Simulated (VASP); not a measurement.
CaZn3, 8 atoms in the cell. The structure is hexagonal, space group P6_3/mmc (No. 194). Conventional cell: a = 6.488 Å, b = 6.488 Å, c = 4.338 Å, α = 90.00°, β = 90.00°, γ = 120.00°. Within 4.1 Å of Ca (site symmetry -6m2) lie 12 Zn at 3.08 to 3.26 Å. Zn (site symmetry mm2) has 6 Zn at 2.67 to 2.69 Å and 4 Ca at 3.08 to 3.26 Å within 3.5 Å. 

* Program: VASP 6.6.1
* Task: single point
* Functional: PBEsol
* Potentials or basis: VASP PAW PBE potentials, release 64 (Ca_sv, Zn)
* Cutoff: 500 eV
* k mesh: 3 × 3 × 3
* Occupations: fermi-dirac, width 0.3 eV
* Spin: no spin polarisation
* Dipole correction: no
* Further INCAR settings: ALGO = Normal; EDIFF = 1e-06; NBANDS = 56

Potentials or basis: VASP PAW PBE potentials, release 64 (Ca_sv, Zn).

Command:

```console
$ cat potpaw_PBE.64/Ca_sv/POTCAR potpaw_PBE.64/Zn/POTCAR > POTCAR
$ mpirun -np 1 vasp_std > vasp.out
```

Hardware: 1 thread of Intel Xeon 8481C, with other jobs on the host.

**Question.** Estimate the wall time of this run.

**Answer.** Run time: 58 s on 1 thread of Intel Xeon 8481C (shared host), peak memory 0.26 GiB. Counts: scf iterations 12, k points 6.
